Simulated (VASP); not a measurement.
# GaHgS (P4/mmm) in VASP: further runs, part 3 of 3

VASP 6.6.1. Earlier steps stand in the parts before.

## 5. Single point, PBE

This run uses another cell than the first one, of 24.63 Å³/atom.

INCAR reads:

```
  PREC = Accurate
  ENCUT = 500
  EDIFF = 1E-6
  ISMEAR = 0
  SIGMA = 0.1
  LREAL = F
  LASPH = T
  NELM = 120
  ALGO = Normal
  ISIF = 2
  LWAVE = F
  LCHARG = T
  GGA = PE
  LELF = T
  LVHAR = T
  NBANDS = 22
  GGA_COMPAT = F
```

KPOINTS reads:

```
regular mesh
0
Gamma
  6 6 4
```

POSCAR reads:

```
GaHgS
1.0
    3.5485659997      0.0000000000      0.0000000000
    0.0000000000      3.5485659997      0.0000000000
    0.0000000000      0.0000000000      5.8686518335
Ga Hg S
1 1 1
Direct
    0.5000000000      0.5000000000      0.0000000000
    0.5000000000      0.5000000000      0.5000000000
    0.0000000000      0.0000000000      0.0000000000
```

Potentials or basis: VASP PAW PBE potentials, release 64 (Ga_d, Hg, S).

Started as:

```
$ cat potpaw_PBE.64/Ga_d/POTCAR potpaw_PBE.64/Hg/POTCAR potpaw_PBE.64/S/POTCAR > POTCAR
$ mpirun -np 1 vasp_std > vasp.out
```

OUTCAR:

```text
PREC = Accurate
   ENCUT = 500
   EDIFF = 1E-6
   ISMEAR = 0
   LREAL = F
   LASPH = T
   NELM = 120
   ISIF = 2
   GGA = PE

 ion  position               nearest neighbor table
   1  0.500  0.500  0.000-   3 2.51   3 2.51   3 2.51   3 2.51   2 2.93   2 2.93
   2  0.500  0.500  0.500-   1 2.93   1 2.93
   3  0.000  0.000  0.000-   1 2.51   1 2.51   1 2.51   1 2.51

  LATTYP: Found a simple tetragonal cell.
 ALAT       =     3.5485659997
 C/A-ratio  =     1.6538094075

  Lattice vectors:

 A1 = (   3.5485659997,   0.0000000000,   0.0000000000)
 A2 = (   0.0000000000,   3.5485659997,   0.0000000000)
 A3 = (   0.0000000000,   0.0000000000,   5.8686518335)

Analysis of symmetry for initial positions (statically):
=====================================================================
 Subroutine PRICEL returns:
 Original cell was already a primitive cell.

 Routine SETGRP: Setting up the symmetry group for a
 simple tetragonal supercell.

 Subroutine GETGRP returns: Found 16 space group operations
 (whereof 16 operations were pure point group operations)
 out of a pool of 16 trial point group operations.

The static configuration has the point symmetry D_4h.

Analysis of symmetry for dynamics (positions and initial velocities):
=====================================================================
 Subroutine PRICEL returns:
 Original cell was already a primitive cell.

 Routine SETGRP: Setting up the symmetry group for a
 simple tetragonal supercell.

 Subroutine GETGRP returns: Found 16 space group operations
 (whereof 16 operations were pure point group operations)
 out of a pool of 16 trial point group operations.

The dynamic configuration has the point symmetry D_4h.

 Subroutine INISYM returns: Found 16 space group operations
 (whereof 16 operations are pure point group operations),
 and found     1 'primitive' translations

----------------------------------------------------------------------------------------

                                     Primitive cell

  volume of cell :      73.8999

  direct lattice vectors                    reciprocal lattice vectors
     3.548566000  0.000000000  0.000000000     0.281803974  0.000000000  0.000000000
     0.000000000  3.548566000  0.000000000     0.000000000  0.281803974  0.000000000
     0.000000000  0.000000000  5.868651834     0.000000000  0.000000000  0.170396886

  length of vectors
     3.548566000  3.548566000  5.868651834     0.281803974  0.281803974  0.170396886

  position of ions in fractional coordinates (direct lattice)
     0.500000000  0.500000000  0.000000000
     0.500000000  0.500000000  0.500000000
     0.000000000  0.000000000  0.000000000

  ion indices of the primitive-cell ions
   primitive index   ion index
                 1           1
                 2           2
                 3           3

----------------------------------------------------------------------------------------

 KPOINTS: regular mesh

Automatic generation of k-mesh.
 Grid dimensions read from file:
 generate k-points for:    6    6    4

 Generating k-lattice:

  Cartesian coordinates                     Fractional coordinates (reciprocal lattice)
     0.046967329  0.000000000  0.000000000     0.166666667  0.000000000  0.000000000
     0.000000000  0.046967329  0.000000000     0.000000000  0.166666667  0.000000000
     0.000000000  0.000000000  0.042599222     0.000000000  0.000000000  0.250000000

  Length of vectors
     0.046967329  0.046967329  0.042599222

  Shift w.r.t. Gamma in fractional coordinates (k-lattice)
     0.000000000  0.000000000  0.000000000

 Subroutine IBZKPT returns following result:
 ===========================================

 Found     30 irreducible k-points:

 Following reciprocal coordinates:
            Coordinates               Weight
  0.000000  0.000000  0.000000      1.000000
  0.166667  0.000000  0.000000      4.000000
  0.333333  0.000000  0.000000      4.000000
  0.500000  0.000000  0.000000      2.000000
  0.166667  0.166667  0.000000      4.000000
  0.333333  0.166667  0.000000      8.000000
[... 16 lines left out ...]
  0.333333  0.000000  0.500000      4.000000
  0.500000  0.000000  0.500000      2.000000
 [... further k-points ...]
   k-points           NKPTS =     30   k-points in BZ     NKDIM =     30   number of bands    NBANDS=     22
   number of dos      NEDOS =    301   number of ions     NIONS =      3
   total plane-waves  NPLWV =  37632
   dimension x,y,z NGX =    28 NGY =   28 NGZ =   48
   dimension x,y,z NGXF=    56 NGYF=   56 NGZF=   96
   ions per type =               1   1   1
   NGX,Y,Z   is equivalent  to a cutoff of  13.12, 13.12, 13.60 a.u.
   NGXF,Y,Z  is equivalent  to a cutoff of  26.24, 26.24, 27.19 a.u.
 SYSTEM =  unknown system
   PREC   = accura    normal or accurate (medium, high low for compatibility)
   ISTART =      0    job   : 0-new  1-cont  2-samecut
   ICHARG =      2    charge: 1-file 2-atom 10-const
   ISPIN  =      1    spin polarized calculation?
   LNONCOLLINEAR =      F non collinear calculations
   LSORBIT =      F    spin-orbit coupling
   LASPH  =      T    aspherical Exc in radial PAW
   ENCUT  =  500.0 eV  36.75 Ry    6.06 a.u.   6.47  6.47 10.70*2*pi/ulx,y,z
   NELM   =    120;   NELMIN=  2; NELMDL= -5     # of ELM steps
   EDIFF  = 0.1E-05   stopping-criterion for ELM
   LREAL  =      F    real-space projection
   EDIFFG = 0.1E-04   stopping-criterion for IOM
   NSW    =      0    number of steps for IOM
   IBRION =     -1    ionic relax: 0-MD 1-quasi-New 2-CG
   NFREE  =      0    steps in history (QN), initial steepest desc. (CG)
   ISIF   =      2    stress and relaxation
   ISYM   =      2    0-nonsym 1-usesym 2-fastsym
   POTIM  = 0.5000    time-step for ionic-motion
   TEBEG  =    0.0;   TEEND  =   0.0 temperature during run
   PSTRESS=    0.0 pullay stress
   NELECT =      31.0000    total number of electrons
   NUPDOWN=      -1.0000    fix difference up-down
   EMIN   =  10.00;   EMAX   =-10.00  energy-range for DOS
   EFERMI =   0.00;   METHOD = LEGACY
   ISMEAR =     0;   SIGMA  =   0.10  broadening in eV -4-tet -1-fermi 0-gaus
   EFERMI_NEDOS =   21; number of points for ismear=-14 and -15
   IALGO  =     38    algorithm
   IMIX   =      4    mixing-type and parameters
     AMIX     =   0.40;   BMIX     =  1.00
     AMIX_MAG =   1.60;   BMIX_MAG =  1.00
  volume/ion in A,a.u.               =      24.63       166.23
  Fermi-wavevector in a.u.,A,eV,Ry     =   1.225502  2.315863 20.433980  1.501855
  Thomas-Fermi vector in A             =   2.360538
   LORBIT       =      0    0 simple, 1 ext, 2 COOP (PROOUT), +10 PAW based schemes
   GGA     = PE    functional components
   LHFCALC =     F    Hartree Fock is set to
   AEXX    =    0.0000 exact exchange contribution
   IVDW    =     0    specifies the selected vdW correction
   LEPSILON=     F    determine dielectric tensor
   LRPA    =     F    only Hartree local field effects (RPA)
 non-spin polarized calculation
 Gauss-broadening in eV      SIGMA  =   0.10
  energy-cutoff  :      500.00
  volume of cell :       73.90
 maximum number of plane-waves:      1910
 NGX is ok and might be reduce to    28

 number of electron      31.0000011 magnetization

 Free energy of the ion-electron system (eV)
  ---------------------------------------------------
  ext. energy  EPLUGINS =         0.00000000
  ---------------------------------------------------
  free energy    TOTEN  =        -7.76192922 eV

  energy without entropy =       -7.76063835  energy(sigma->0) =       -7.76128379

 E-fermi :   3.0527     XC(G=0):  -9.5128

 val. band max:        3.0054027680   @ k =   0.1667   0.0000   0.0000
 cond. band min:       3.2164387400   @ k =   0.5000   0.5000   0.0000
 fundamental gap:      0.2110359720
 Fermi energy:         3.0527064512

 k-point     1 :       0.0000    0.0000    0.0000
  band No.  band energies     occupation
      1     -12.3675      2.00000
      2     -12.0747      2.00000
      3     -12.0546      2.00000
      4     -12.0494      2.00000
      5     -12.0494      2.00000
      6     -10.8796      2.00000
[... 14 lines left out ...]
     21      12.3802      0.00000
     22      12.6984      0.00000
[... 552 lines left out ...]
  band No.  band energies     occupation
      1     -12.1399      2.00000
      2     -12.1125      2.00000
      3     -12.0761      2.00000
      4     -12.0454      2.00000
      5     -12.0170      2.00000
      6     -10.1014      2.00000
[... 14 lines left out ...]
     21       9.3994      0.00000
     22      10.6643      0.00000

 [... further k-points ...]
[... 5 lines left out ...]
  --------------------------------------------------------------------------------------
  -------------------------------------------------------------------------------------
  Total       -0.0237063     -0.0237063      0.0447244      0.0000000      0.0000000      0.0000000
  in kB       -0.5139619     -0.5139619      0.9696405      0.0000000      0.0000000      0.0000000
  external PRESSURE =      -0.0194278 kB  Pullay stress =       0.0000000 kB

 VOLUME and BASIS-vectors are now :
 -----------------------------------------------------------------------------
  energy-cutoff  :      500.00
  volume of cell :       73.90
      direct lattice vectors                 reciprocal lattice vectors
     3.548566000  0.000000000  0.000000000     0.281803974  0.000000000  0.000000000
     0.000000000  3.548566000  0.000000000     0.000000000  0.281803974  0.000000000
     0.000000000  0.000000000  5.868651834     0.000000000  0.000000000  0.170396886

 POSITION                                       TOTAL-FORCE (eV/Angst)
 -----------------------------------------------------------------------------------
      1.77428      1.77428      0.00000         0.000000      0.000000      0.000000
      1.77428      1.77428      2.93433         0.000000      0.000000      0.000000
      0.00000      0.00000      0.00000         0.000000      0.000000      0.000000
 -----------------------------------------------------------------------------------
    total drift:                                0.000000      0.000000     -0.000000

  FREE ENERGIE OF THE ION-ELECTRON SYSTEM (eV)
  ---------------------------------------------------
  free  energy   TOTEN  =        -7.7619292186 eV

  energy  without entropy=       -7.7606383534  energy(sigma->0) =       -7.76128379
```

stdout:

```text
POSCAR found type information on POSCAR GaHgS
 POSCAR found :  3 types and       3 ions
 scaLAPACK will be used
 LDA part: xc-table for (Slater+PW92), standard interpolation
 POSCAR, INCAR and KPOINTS ok, starting setup
 FFT: planning ... GRIDC
 FFT: planning ... GRID_SOFT
 FFT: planning ... GRID
 WAVECAR not read
 entering main loop
```

Run time: 25 s. Hardware: 1 thread of Intel Xeon 8481C, shared host; peak memory 0.21 GiB.

What came out:

```
Free energy            : -7.7619 eV
Pressure               : 0.0 GPa
Band gap on the k mesh : zero (an odd number of electrons rules out a gap without spin polarisation)
```

Caveat: spin-orbit coupling is left out, which moves the levels of the heavy elements.

## 6. Summary

```csv
task,cell,k mesh,gap on the mesh (eV),pressure (GPa),relaxed volume (Å³/atom)
relaxation of cell and atoms,"relaxed from a = 3.551, b = 3.551, c = 5.770 Å, 3 atoms",6 × 6 × 4,none,0.0,24.66
relaxation of cell and atoms,"relaxed from a = 3.969, b = 3.969, c = 4.043 Å, 3 atoms",4 × 4 × 4,none,0.1,24.19
single point,"a = 3.551, b = 3.551, c = 5.770 Å, 3 atoms",4 × 4 × 4,none,0.2,-
single point,"a = 3.549, b = 3.549, c = 5.869 Å, 3 atoms",6 × 6 × 4,none,0.0,-
```

Alike in all rows: level PBE; potentials or basis VASP PAW PBE potentials, release 64 (Ga_d, Hg, S); no spin polarisation; cutoff (eV) 500; smearing gaussian 0.1 eV.

Caveats: some runs use coarse meshes; spin-orbit coupling is left out, which moves the levels of the heavy elements; a cell axis changed by over 15 % at a fixed basis, so the end point is rough (at least some runs).

Total energies depend on the potentials used, so only differences within one code and one set of settings carry meaning.

The gap in the log of VASP goes by the Fermi energy; the results here count the filled bands.